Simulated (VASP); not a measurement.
Wanted: the native input for a VASP 6.6.1 run.

```
Task                   : single point
Functional             : PBE
Potentials or basis    : VASP PAW PBE potentials, release 64 (Ta_pv, F)
Cutoff                 : 520 eV
k mesh                 : 6 × 6 × 6
Occupations            : gaussian, width 0.1 eV
Spin                   : no spin polarisation
Dipole correction      : no
Further INCAR settings : ALGO = Normal; EDIFF = 1e-06; NBANDS = 22
```

The structure of Ta2F lies in POSCAR:

```
Ta2F
1.0
    1.6029987900      0.9254917800      5.4479524900
   -1.6029987900      0.9254917800      5.4479524900
    0.0000000000     -1.8509835600      5.4479524900
Ta F
2 1
Direct
    0.7397471100      0.7397471100      0.7397471100
    0.2602528900      0.2602528900      0.2602528900
    0.0000000000      0.0000000000      0.0000000000
```

The cell was generated, and may not be a known phase.

One way to write it, as run:

INCAR

```
ALGO = Normal ; EDIFF = 1E-6
ENCUT = 520 ; GGA = PE
ISIF = 2 ; ISMEAR = 0
LASPH = T ; LCHARG = T
LELF = T ; LREAL = F
LVHAR = T ; LWAVE = F
NBANDS = 22 ; NELM = 80
PREC = Accurate ; SIGMA = 0.1
```

KPOINTS

```
k-points
0
Gamma
  6 6 6
```

Potentials or basis: VASP PAW PBE potentials, release 64 (Ta_pv, F).

The run is started by

```bash
$ cat potpaw_PBE.64/Ta_pv/POTCAR potpaw_PBE.64/F/POTCAR > POTCAR
$ mpirun -np 1 vasp_std > vasp.out
```

It gave:

| Quantity | Value |
| --- | --- |
| Pressure | 3.3 GPa |
| Largest force | 3.983 eV/Å |
| Band gap on the k mesh | zero (an odd number of electrons rules out a gap without spin polarisation) |

Caveat: the k points lie up to 0.38 Å⁻¹ apart, too coarse for converged energies and pressures of a metal; spin-orbit coupling is left out, which moves the levels of the heavy elements; forces of over 1 eV/Å act on the atoms, so gaps and moduli don't describe the material at rest.

It took 98 s on 1 thread of Intel(R) Xeon(R) Platinum 8488C (Sapphire Rapids) (shared host), peak memory 0.31 GiB.
